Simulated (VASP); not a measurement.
The system is CoSi2.

```xyz
3
Lattice="0.0000 2.6564 2.6564 2.6564 0.0000 2.6564 2.6564 2.6564 0.0000" Properties=species:S:1:pos:R:3 pbc="T T T"
Co    0.0000    0.0000    0.0000
Si    3.9846    3.9846    3.9846
Si    1.3282    1.3282    1.3282
```

Base run:

- Program: VASP 6.6.1
- Functional: LDA
- Potentials or basis: VASP PAW LDA potentials, release 64 (Co, Si)
- Cutoff: 600 eV
- k mesh: 7 × 7 × 7
- Occupations: fermi-dirac, width 0.1 eV
- Spin: no spin polarisation

Its results: band gap on the k mesh zero (an odd number of electrons rules out a gap without spin polarisation); pressure -4.1 GPa.

Task: The run is repeated on the same cell with these changes: functional from LDA to PBE; potentials or basis from VASP PAW LDA potentials, release 64 (Co, Si) to VASP PAW PBE potentials, release 64 (Co, Si). What comes out?

Result: Band gap on the k mesh zero (an odd number of electrons rules out a gap without spin polarisation); pressure 4.9 GPa.

Caveats: an odd number of electrons without spin polarisation forces a metal; a magnetic or distorted state may lie lower; the cell stands under tension (at least some runs); the cell stands under pressure (at least some runs).

Wall-clock times with 3 atoms in the input: PBE single point, 18 s; LDA single point, 22 s. They ran on one MPI rank of Intel Xeon 8481C. Launch command: `mpirun -np 1 vasp_std > vasp.out`. This isn't a like-for-like benchmark. The hosts were shared with other jobs.
